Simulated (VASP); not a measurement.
# Ir (Pm-3m) in VASP: single point with r2SCAN

Aim: the single point of Ir with r2SCAN.

All numbers are computed with VASP 6.6.1; they aren't measurements. Logs are shortened: lines on timing, memory, paths and dates and some standing lists are left out, and cuts for length are marked.

## Step 1: The cell of the first run

It takes space group Pm-3m (No. 221, cubic). Conventional cell: a = 2.551 Å, b = 2.551 Å, c = 2.551 Å, α = 90.00°, β = 90.00°, γ = 90.00°. Ir (site symmetry m-3m) has 6 Ir at 2.55 Å within 3.4 Å.

This isn't the form of Ir at room conditions, which is fcc.

## Step 2: Single point, r2SCAN

POSCAR

```
Ir
1.0
    2.5514865610      0.0000000000      0.0000000000
    0.0000000000      2.5514865610      0.0000000000
    0.0000000000      0.0000000000      2.5514865610
Ir
1
Direct
    0.0000000000      0.0000000000      0.0000000000
```

INCAR.step1

```
SYSTEM = Ir
PREC = Accurate ; ENCUT = 620
ISMEAR = 0 ; SIGMA = 0.1
LREAL = .FALSE. ; LASPH = .TRUE.
NELM = 120 ; NBANDS = 14
GGA = PE ; ALGO = Normal
EDIFF = 1E-5 ; LWAVE = .TRUE.
LCHARG = .FALSE. ; GGA_COMPAT = .FALSE.
```

INCAR.step2

```
SYSTEM = Ir
PREC = Accurate ; ENCUT = 620
EDIFF = 1E-6 ; ISMEAR = 0
SIGMA = 0.1 ; LREAL = .FALSE.
LASPH = .TRUE. ; NELM = 120
ALGO = Normal ; ISIF = 2
LWAVE = .FALSE. ; LCHARG = .FALSE.
METAGGA = R2SCAN ; LMIXTAU = .TRUE.
NBANDS = 14 ; ISTART = 1
GGA_COMPAT = .FALSE.
```

KPOINTS

```
regular mesh
0
G
  22 22 22
  0 0 0
```

Potentials or basis: VASP PAW PBE potentials, release 64 (Ir_sv_GW).

Started as:

```console
cat potpaw_PBE.64/Ir_sv_GW/POTCAR > POTCAR
cp INCAR.step1 INCAR
mpirun -np 1 vasp_std > vasp.out
cp INCAR.step2 INCAR
mpirun -np 1 vasp_std > vasp.out
```

OUTCAR:

```text
SYSTEM = Ir
   PREC = Accurate
   ENCUT = 620
   EDIFF = 1E-6
   ISMEAR = 0
   LREAL = .FALSE.
   LASPH = .TRUE.
   NELM = 120
   ISIF = 2
   METAGGA = R2SCAN
   ISTART = 1

 ion  position               nearest neighbor table
   1  0.000  0.000  0.000-

  LATTYP: Found a simple cubic cell.
 ALAT       =     2.5514865610

  Lattice vectors:

 A1 = (   2.5514865610,   0.0000000000,   0.0000000000)
 A2 = (   0.0000000000,   2.5514865610,   0.0000000000)
 A3 = (   0.0000000000,   0.0000000000,   2.5514865610)

Analysis of symmetry for initial positions (statically):
=====================================================================
 Subroutine PRICEL returns:
 Original cell was already a primitive cell.

 Routine SETGRP: Setting up the symmetry group for a
 simple cubic supercell.

 Subroutine GETGRP returns: Found 48 space group operations
 (whereof 48 operations were pure point group operations)
 out of a pool of 48 trial point group operations.

The static configuration has the point symmetry O_h .

Analysis of symmetry for dynamics (positions and initial velocities):
=====================================================================
 Subroutine PRICEL returns:
 Original cell was already a primitive cell.

 Routine SETGRP: Setting up the symmetry group for a
 simple cubic supercell.

 Subroutine GETGRP returns: Found 48 space group operations
 (whereof 48 operations were pure point group operations)
 out of a pool of 48 trial point group operations.

The dynamic configuration has the point symmetry O_h .

 Subroutine INISYM returns: Found 48 space group operations
 (whereof 48 operations are pure point group operations),
 and found     1 'primitive' translations

----------------------------------------------------------------------------------------

                                     Primitive cell

  volume of cell :      16.6104

  direct lattice vectors                    reciprocal lattice vectors
     2.551486561  0.000000000  0.000000000     0.391928382  0.000000000  0.000000000
     0.000000000  2.551486561  0.000000000     0.000000000  0.391928382  0.000000000
     0.000000000  0.000000000  2.551486561     0.000000000  0.000000000  0.391928382

  length of vectors
     2.551486561  2.551486561  2.551486561     0.391928382  0.391928382  0.391928382

  position of ions in fractional coordinates (direct lattice)
     0.000000000  0.000000000  0.000000000

  ion indices of the primitive-cell ions
   primitive index   ion index
                 1           1

[... 84 lines left out ...]
   EMIN   =  10.00;   EMAX   =-10.00  energy-range for DOS
   EFERMI =   0.00;   METHOD = LEGACY
   ISMEAR =     0;   SIGMA  =   0.10  broadening in eV -4-tet -1-fermi 0-gaus
   EFERMI_NEDOS =   21; number of points for ismear=-14 and -15
   IALGO  =     38    algorithm
   IMIX   =      4    mixing-type and parameters
     AMIX     =   0.40;   BMIX     =  1.00
     AMIX_MAG =   1.60;   BMIX_MAG =  1.00
  volume/ion in A,a.u.               =      16.61       112.09
  Fermi-wavevector in a.u.,A,eV,Ry     =   1.649800  3.117669 37.032863  2.721839
  Thomas-Fermi vector in A             =   2.738858
   LORBIT       =      0    0 simple, 1 ext, 2 COOP (PROOUT), +10 PAW based schemes
   METAGGA = R2SCAN    functional components
   LHFCALC =     F    Hartree Fock is set to
   AEXX    =    0.0000 exact exchange contribution
   IVDW    =     0    specifies the selected vdW correction
   LEPSILON=     F    determine dielectric tensor
   LRPA    =     F    only Hartree local field effects (RPA)
 non-spin polarized calculation
 Gauss-broadening in eV      SIGMA  =   0.10
  energy-cutoff  :      620.00
  volume of cell :       16.61
 maximum number of plane-waves:       624
 NGX is ok and might be reduce to    24

 number of electron      17.0000000 magnetization

 Free energy of the ion-electron system (eV)
  ---------------------------------------------------
  ext. energy  EPLUGINS =         0.00000000
  ---------------------------------------------------
  free energy    TOTEN  =       -51.87452275 eV

  energy without entropy =      -51.86616440  energy(sigma->0) =      -51.87034357

 E-fermi :   9.6592     XC(G=0): -14.4146

 val. band max:        9.6590847123   @ k =   0.2273   0.1364   0.0000
 cond. band min:       9.6598798332   @ k =   0.4545   0.2727   0.0000
 fundamental gap:      0.0007951209
 Fermi energy:         9.6591941274

 k-point     1 :       0.0000    0.0000    0.0000
  band No.  band energies     occupation
      1     -84.6736      2.00000
      2     -40.5127      2.00000
      3     -40.5127      2.00000
      4     -40.5127      2.00000
      5       0.1620      2.00000
      6       3.3082      2.00000
      7       3.3082      2.00000
      8      11.0362      0.00000
      9      11.0362      0.00000
     10      11.0362      0.00000
     11      25.8722      0.00000
     12      25.8722      0.00000
     13      25.8722      0.00000
     14      32.8108      0.00000
[... 377 lines left out ...]
      1     -84.6646      2.00000
      2     -40.5782      2.00000
      3     -40.5734      2.00000
      4     -40.5014      2.00000
      5       0.7014      2.00000
      6       3.5300      2.00000
      7       3.7315      2.00000
      8      10.4270      0.00000
      9      10.7136      0.00000
     10      10.8170      0.00000
     11      24.5863      0.00000
     12      25.1282      0.00000
     13      26.8848      0.00000
     14      32.9798      0.00000

 [... further k-points ...]

------------------------ aborting loop because EDIFF is reached ----------------------------------------

  FORCE on cell =-STRESS in cart. coord.  units (eV):
  Direction    XX          YY          ZZ          XY          YZ          ZX
  --------------------------------------------------------------------------------------
  -------------------------------------------------------------------------------------
  Total       -0.0803163     -0.0803163     -0.0803163     -0.0000000     -0.0000000      0.0000000
  in kB       -7.7470169     -7.7470169     -7.7470169     -0.0000000     -0.0000000      0.0000000
  external PRESSURE =      -7.7470169 kB  Pullay stress =       0.0000000 kB

 VOLUME and BASIS-vectors are now :
 -----------------------------------------------------------------------------
  energy-cutoff  :      620.00
  volume of cell :       16.61
      direct lattice vectors                 reciprocal lattice vectors
     2.551486561  0.000000000  0.000000000     0.391928382  0.000000000  0.000000000
     0.000000000  2.551486561  0.000000000     0.000000000  0.391928382  0.000000000
     0.000000000  0.000000000  2.551486561     0.000000000  0.000000000  0.391928382

 POSITION                                       TOTAL-FORCE (eV/Angst)
 -----------------------------------------------------------------------------------
      0.00000      0.00000      0.00000         0.000000      0.000000      0.000000
 -----------------------------------------------------------------------------------
    total drift:                                0.000000     -0.000000      0.000000

  FREE ENERGIE OF THE ION-ELECTRON SYSTEM (eV)
  ---------------------------------------------------
  free  energy   TOTEN  =       -51.8745227463 eV

  energy  without entropy=      -51.8661644022  energy(sigma->0) =      -51.87034357
```

It took 3.9 min on 1 thread of AMD EPYC 9R45 (Zen 5), shared host; peak memory 0.21 GiB.

What came out:

```
Free energy            : -51.8745 eV
Pressure               : -0.8 GPa
Band gap on the k mesh : zero (an odd number of electrons rules out a gap without spin polarisation)
```

Caveat: the PAW data sets were made with another functional, which shifts forces and pressure a little; spin-orbit coupling is left out, which moves the levels of the heavy elements.
